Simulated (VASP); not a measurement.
# WS2 in VASP: further runs

WS2 is run at these levels: PBE+D3(BJ); tasks: relaxation of cell and atoms, single point.

Everything below comes from runs of VASP 6.6.1. Logs are shortened: lines on timing, memory, paths and dates and some standing lists are left out, and cuts for length are marked.

**1. The cell of the first run**

The typed cell holds 9 atoms: a = 3.154 Å, b = 3.154 Å, c = 18.810 Å, α = 90.00°, β = 90.00°, γ = 120.00°.

**2. Relaxation of cell and atoms, PBE+D3(BJ)**

File INCAR:

```
SYSTEM = WS2
ALGO = Normal
EDIFF = 1E-7
EDIFFG = -0.005
ENCUT = 600
GGA = PE
IBRION = 2
ISIF = 3
ISMEAR = 0
IVDW = 12
LASPH = .True.
LCHARG = .False.
LREAL = .False.
LWAVE = .False.
NELM = 100
NSW = 100
PREC = Accurate
SIGMA = 0.02
```

File KPOINTS:

```
k-points
0
Gamma
  12 12 2
  0 0 0
```

File POSCAR:

```
WS2
1.0
    3.1542885549      0.0000000000      0.0000000000
   -1.5771442775      2.7316940194      0.0000000000
    0.0000000000      0.0000000000     18.8100494354
W S
3 6
Direct
    0.6666666667      0.3333333333      0.6597298927
    0.3333333333      0.6666666667      0.9826754090
    0.3333333333      0.6666666667      0.3367726703
    0.6666666667      0.3333333333      1.0664134827
    0.6666666667      0.3333333333      0.4205081577
    0.3333333333      0.6666666667      0.7434439082
    0.6666666667      0.3333333333      0.8989396387
    0.6666666667      0.3333333333      0.2530351427
    0.3333333333      0.6666666667      0.5760156882
```

Potentials or basis: VASP PAW PBE potentials, release 64 (W_sv, S).

Launch:

```sh
$ cat potpaw_PBE.64/W_sv/POTCAR potpaw_PBE.64/S/POTCAR > POTCAR
$ mpirun -np 1 vasp_std > vasp.out
```

OUTCAR:

```text
SYSTEM = WS2
   EDIFF = 1E-7
   EDIFFG = -0.005
   ENCUT = 600
   GGA = PE
   IBRION = 2
   ISIF = 3
   ISMEAR = 0
   IVDW = 12
   LASPH = .True.
   LREAL = .False.
   NELM = 100
   NSW = 100
   PREC = Accurate
 IVDW          = 12

 ion  position               nearest neighbor table
   1  0.667  0.333  0.660-   6 2.41   6 2.41   6 2.41   9 2.41   9 2.41   9 2.41
   2  0.333  0.667  0.983-   7 2.41   7 2.41   7 2.41   4 2.41   4 2.41   4 2.41
   3  0.333  0.667  0.337-   5 2.41   5 2.41   5 2.41   8 2.41   8 2.41   8 2.41
   4  0.667  0.333  0.066-   2 2.41   2 2.41   2 2.41
   5  0.667  0.333  0.421-   3 2.41   3 2.41   3 2.41
   6  0.333  0.667  0.743-   1 2.41   1 2.41   1 2.41
   7  0.667  0.333  0.899-   2 2.41   2 2.41   2 2.41
   8  0.667  0.333  0.253-   3 2.41   3 2.41   3 2.41
   9  0.333  0.667  0.576-   1 2.41   1 2.41   1 2.41

  LATTYP: Found a hexagonal cell.
 ALAT       =     3.1542885549
 C/A-ratio  =     5.9633255195

  Lattice vectors:

 A1 = (   3.1542885549,   0.0000000000,   0.0000000000)
 A2 = (  -1.5771442775,   2.7316940194,   0.0000000000)
 A3 = (   0.0000000000,   0.0000000000,  18.8100494354)

Analysis of symmetry for initial positions (statically):
=====================================================================
 Subroutine PRICEL returns:
 Original cell was already a primitive cell.

 Routine SETGRP: Setting up the symmetry group for a
 hexagonal supercell.

 Subroutine GETGRP returns: Found  6 space group operations
 (whereof  6 operations were pure point group operations)
 out of a pool of 24 trial point group operations.

The static configuration has the point symmetry C_3v.

Analysis of symmetry for dynamics (positions and initial velocities):
=====================================================================
 Subroutine PRICEL returns:
 Original cell was already a primitive cell.

 Routine SETGRP: Setting up the symmetry group for a
 hexagonal supercell.

 Subroutine GETGRP returns: Found  6 space group operations
 (whereof  6 operations were pure point group operations)
 out of a pool of 24 trial point group operations.

The dynamic configuration has the point symmetry C_3v.

 Subroutine INISYM returns: Found  6 space group operations
 (whereof  6 operations are pure point group operations),
 and found     1 'primitive' translations

----------------------------------------------------------------------------------------

                                     Primitive cell

  volume of cell :     162.0778

  direct lattice vectors                    reciprocal lattice vectors
     3.154288555  0.000000000  0.000000000     0.317028700  0.183036605  0.000000000
    -1.577144277  2.731694019  0.000000000     0.000000000  0.366073211  0.000000000
     0.000000000  0.000000000 18.810049435     0.000000000  0.000000000  0.053163071

  length of vectors
     3.154288555  3.154288555 18.810049435     0.366073211  0.366073211  0.053163071

  position of ions in fractional coordinates (direct lattice)
     0.666666667  0.333333333  0.659729893
     0.333333333  0.666666667  0.982675409
     0.333333333  0.666666667  0.336772670
     0.666666667  0.333333333  0.066413483
     0.666666667  0.333333333  0.420508158
     0.333333333  0.666666667  0.743443908
     0.666666667  0.333333333  0.898939639
     0.666666667  0.333333333  0.253035143
     0.333333333  0.666666667  0.576015688

  ion indices of the primitive-cell ions
   primitive index   ion index
                 1           1
                 2           2
                 3           3
                 4           4
                 5           5
                 6           6
                 7           7
                 8           8
                 9           9

----------------------------------------------------------------------------------------

 KPOINTS: k-points

Automatic generation of k-mesh.
 Grid dimensions read from file:
 generate k-points for:   12   12    2

 Generating k-lattice:

  Cartesian coordinates                     Fractional coordinates (reciprocal lattice)
     0.026419058  0.015253050  0.000000000     0.083333333  0.000000000  0.000000000
     0.000000000  0.030506101  0.000000000     0.000000000  0.083333333  0.000000000
     0.000000000  0.000000000  0.026581536     0.000000000  0.000000000  0.500000000

  Length of vectors
     0.030506101  0.030506101  0.026581536

  Shift w.r.t. Gamma in fractional coordinates (k-lattice)
     0.000000000  0.000000000  0.000000000

 Subroutine IBZKPT returns following result:
 ===========================================

 Found     38 irreducible k-points:

 Following reciprocal coordinates:
            Coordinates               Weight
  0.000000  0.000000  0.000000      1.000000
  0.083333 -0.000000  0.000000      6.000000
  0.166667 -0.000000  0.000000      6.000000
  0.250000 -0.000000  0.000000      6.000000
  0.333333  0.000000  0.000000      6.000000
  0.416667 -0.000000  0.000000      6.000000
[... 16 lines left out ...]
  0.250000 -0.000000  0.500000      6.000000
  0.333333  0.000000  0.500000      6.000000
 [... further k-points ...]
   k-points           NKPTS =     38   k-points in BZ     NKDIM =     38   number of bands    NBANDS=     46
   number of dos      NEDOS =    301   number of ions     NIONS =      9
   total plane-waves  NPLWV = 117600
   dimension x,y,z NGX =    28 NGY =   28 NGZ =  150
   dimension x,y,z NGXF=    56 NGYF=   56 NGZF=  300
   ions per type =               3   6
   NGX,Y,Z   is equivalent  to a cutoff of  14.76, 14.76, 13.26 a.u.
   NGXF,Y,Z  is equivalent  to a cutoff of  29.51, 29.51, 26.51 a.u.
 SYSTEM =  WS2
   PREC   = accura    normal or accurate (medium, high low for compatibility)
   ISTART =      0    job   : 0-new  1-cont  2-samecut
   ICHARG =      2    charge: 1-file 2-atom 10-const
   ISPIN  =      1    spin polarized calculation?
   LNONCOLLINEAR =      F non collinear calculations
   LSORBIT =      F    spin-orbit coupling
   LASPH  =      T    aspherical Exc in radial PAW
   ENCUT  =  600.0 eV  44.10 Ry    6.64 a.u.   6.30  6.30 37.57*2*pi/ulx,y,z
   NELM   =    100;   NELMIN=  2; NELMDL= -5     # of ELM steps
   EDIFF  = 0.1E-06   stopping-criterion for ELM
   LREAL  =      F    real-space projection
   EDIFFG = -.5E-02   stopping-criterion for IOM
   NSW    =    100    number of steps for IOM
   IBRION =      2    ionic relax: 0-MD 1-quasi-New 2-CG
   NFREE  =      1    steps in history (QN), initial steepest desc. (CG)
   ISIF   =      3    stress and relaxation
   ISYM   =      2    0-nonsym 1-usesym 2-fastsym
   POTIM  = 0.5000    time-step for ionic-motion
   TEBEG  =    0.0;   TEEND  =   0.0 temperature during run
   PSTRESS=    0.0 pullay stress
   NELECT =      78.0000    total number of electrons
   NUPDOWN=      -1.0000    fix difference up-down
   EMIN   =  10.00;   EMAX   =-10.00  energy-range for DOS
   EFERMI =   0.00;   METHOD = LEGACY
   ISMEAR =     0;   SIGMA  =   0.02  broadening in eV -4-tet -1-fermi 0-gaus
   EFERMI_NEDOS =   21; number of points for ismear=-14 and -15
   IALGO  =     38    algorithm
   IMIX   =      4    mixing-type and parameters
     AMIX     =   0.40;   BMIX     =  1.00
     AMIX_MAG =   1.60;   BMIX_MAG =  1.00
  volume/ion in A,a.u.               =      18.01       121.53
  Fermi-wavevector in a.u.,A,eV,Ry     =   1.282917  2.424362 22.393503  1.645876
  Thomas-Fermi vector in A             =   2.415200
   LORBIT       =      0    0 simple, 1 ext, 2 COOP (PROOUT), +10 PAW based schemes
   GGA     = PE    functional components
   LHFCALC =     F    Hartree Fock is set to
   AEXX    =    0.0000 exact exchange contribution
   IVDW    =    12    specifies the selected vdW correction
   LEPSILON=     F    determine dielectric tensor
   LRPA    =     F    only Hartree local field effects (RPA)
 conjugate gradient relaxation of ions
 non-spin polarized calculation
 Gauss-broadening in eV      SIGMA  =   0.02
  energy-cutoff  :      600.00
  volume of cell :      162.08
 maximum number of plane-waves:      5439
 NGX is ok and might be reduce to    28
   NGX = 13   NGY = 13   NGZ = 75

--------------------------------------- Ionic step        1  -------------------------------------------

 number of electron      77.9999996 magnetization

 Free energy of the ion-electron system (eV)
  ---------------------------------------------------
  ext. energy  EPLUGINS =         0.00000000
  ---------------------------------------------------
  free energy    TOTEN  =       -70.81480107 eV

  energy without entropy =      -70.81480107  energy(sigma->0) =      -70.81480107

------------------------ aborting loop because EDIFF is reached ----------------------------------------

 Edisp (eV)   -3.79014

 E8    (eV) :    -1.5927

  FORCE on cell =-STRESS in cart. coord.  units (eV):
  Direction    XX          YY          ZZ          XY          YZ          ZX
  --------------------------------------------------------------------------------------
  -------------------------------------------------------------------------------------
  Total       0.01066     0.01066    -0.03182    -0.00000    -0.00000    -0.00000
  in kB       0.10535     0.10535    -0.31458    -0.00000    -0.00000    -0.00000
  external pressure =       -0.03 kB  Pullay stress =        0.00 kB
[... 357 lines left out ...]
  energy  without entropy=      -74.6049899830  energy(sigma->0) =      -74.60498998

--------------------------------------- Ionic step        9  -------------------------------------------

 number of electron      77.9999997 magnetization

 Free energy of the ion-electron system (eV)
  ---------------------------------------------------
  ext. energy  EPLUGINS =         0.00000000
  ---------------------------------------------------
  free energy    TOTEN  =       -70.81002313 eV

  energy without entropy =      -70.81002313  energy(sigma->0) =      -70.81002313

 E-fermi :   7.4893     XC(G=0): -10.8339

 val. band max:        7.2886852396   @ k =   0.0000   0.0000   0.5000
 cond. band min:       8.2885731137   @ k =   0.1667   0.1667   0.0000
 fundamental gap:      0.9998878741
 Fermi energy:         7.4893050717

 k-point     1 :       0.0000    0.0000    0.0000
  band No.  band energies     occupation
      1     -67.3069      2.00000
      2     -67.3067      2.00000
      3     -67.3067      2.00000
      4     -31.5650      2.00000
      5     -31.5650      2.00000
      6     -31.5641      2.00000
[... 1165 lines left out ...]
     45       9.7330      0.00000
     46      10.0909      0.00000

 [... further k-points ...]

------------------------ aborting loop because EDIFF is reached ----------------------------------------

 Edisp (eV)   -3.79497

 E8    (eV) :    -1.5947

  FORCE on cell =-STRESS in cart. coord.  units (eV):
  Direction    XX          YY          ZZ          XY          YZ          ZX
  --------------------------------------------------------------------------------------
  -------------------------------------------------------------------------------------
  Total      -0.00240    -0.00240    -0.00274     0.00000     0.00000    -0.00000
  in kB      -0.02378    -0.02378    -0.02712     0.00000     0.00000    -0.00000
  external pressure =       -0.02 kB  Pullay stress =        0.00 kB
[... 24 lines left out ...]
  FREE ENERGIE OF THE ION-ELECTRON SYSTEM (eV)
  ---------------------------------------------------
  free  energy   TOTEN  =       -74.6049939750 eV

  energy  without entropy=      -74.6049939750  energy(sigma->0) =      -74.60499397

 reached required accuracy - stopping structural energy minimisation
```

It took 18 min on 1 thread of Intel Xeon 6975P-C (Granite Rapids), shared host; peak memory 0.55 GiB.

Results:

- Free energy: -74.6050 eV
- Relaxed volume: 17.99 Å³/atom
- Relaxed cell: a = 3.154 Å, b = 3.154 Å, c = 18.786 Å, α = 90.00°, β = 90.00°, γ = 120.00°
- Space group after relaxing (to 0.1 Å): P-6m2 (No. 187)
- Energy gained by relaxing: 0.0 meV/atom
- Ionic steps: 9
- Pressure after relaxing: 0.0 GPa
- Band gap on the k mesh: 1.00 eV (least direct gap 1.85 eV)
- Dispersion energy per atom: -0.422 eV

Forces in eV/Å, atoms in the order of the input:
```
W    0.000  0.000  0.000
W    0.000  0.000  0.002
W    0.000  0.000 -0.002
S    0.000  0.000 -0.001
S    0.000  0.000 -0.002
S    0.000  0.000  0.000
S    0.000  0.000  0.002
S    0.000  0.000  0.001
S    0.000  0.000  0.000
```

Final structure:
```
W S
1.0
     3.15435    0.00000    0.00000
    -1.57718    2.73175    0.00000
     0.00000    0.00000   18.78636
W S
3 6
Direct
  0.66667 0.33333 0.65973
  0.33333 0.66667 0.98270
  0.33333 0.66667 0.33675
  0.66667 0.33333 0.06655
  0.66667 0.33333 0.42059
  0.33333 0.66667 0.74355
  0.66667 0.33333 0.89886
  0.66667 0.33333 0.25290
  0.33333 0.66667 0.57591
```

Caveat: spin-orbit coupling is left out, which moves the levels of the heavy elements.

**3. Single point, PBE+D3(BJ)**

This run uses another cell than the first one.

File INCAR:

```
SYSTEM = WS2
PREC = Accurate
ENCUT = 500
EDIFF = 1E-6
ISMEAR = 0
SIGMA = 0.1
LREAL = .FALSE.
LASPH = .TRUE.
NELM = 120
ALGO = Normal
ISIF = 2
LWAVE = .FALSE.
LCHARG = .TRUE.
GGA = PE
IVDW = 12
LELF = .TRUE.
LVHAR = .TRUE.
NBANDS = 49
GGA_COMPAT = .FALSE.
```

File KPOINTS:

```
Automatic mesh
0
G
  6 6 1
  0 0 0
```

File POSCAR:

```
WS2
1.0
    3.1829541699      0.0000000000      0.0000000000
   -1.5914770850      2.7565191702      0.0000000000
    0.0000000000      0.0000000000     28.5322178600
W S
3 6
Direct
    0.6666666700      0.3333333300      0.6592864300
    0.3333333300      0.6666666700      0.8855337800
    0.3333333300      0.6666666700      0.4343616800
    0.6666666700      0.3333333300      0.9401857300
    0.6666666700      0.3333333300      0.4890304200
    0.3333333300      0.6666666700      0.7139522100
    0.6666666700      0.3333333300      0.8308482800
    0.6666666700      0.3333333300      0.3797102500
    0.3333333300      0.6666666700      0.6046252100
```

Potentials or basis: VASP PAW PBE potentials, release 64 (W_sv, S).

Launch:

```sh
$ cat potpaw_PBE.64/W_sv/POTCAR potpaw_PBE.64/S/POTCAR > POTCAR
$ mpirun -np 1 vasp_std > vasp.out
```

It took 1.9 min on 1 thread of Intel Xeon 8259CL, shared host; peak memory 0.37 GiB.

Results (log left out):

| Quantity | Value |
| --- | --- |
| Free energy | -74.2955 eV |
| Largest force | 0.223 eV/Å |
| Band gap on the k mesh | 1.36 eV (least direct gap 1.76 eV) |
| Dispersion energy per atom | -0.369 eV |

Forces on the atoms (eV/Å):
```
W    0.000  0.000  0.002
W    0.000  0.000 -0.064
W    0.000  0.000  0.057
S    0.000  0.000  0.163
S    0.000  0.000  0.223
S    0.000  0.000  0.217
S    0.000  0.000 -0.219
S    0.000  0.000 -0.164
S    0.000  0.000 -0.215
```

Levels at points of the mesh, in eV from the valence-band top:
```
           k point  band 35  band 36  band 37  band 38  band 39  band 40  band 41  band 42  band 43  band 44
(0.00, 0.00, 0.00)    -2.09    -1.93    -0.68    -0.30     0.00     2.45     2.45     2.45     2.45     2.45
(0.50, 0.00, 0.00)    -1.74    -1.70    -1.41    -1.36    -1.33     2.40     2.41     2.42     2.81     2.88
```

Caveat: there is no dipole correction, which matters where the two faces differ; spin-orbit coupling is left out, which moves the levels of the heavy elements.
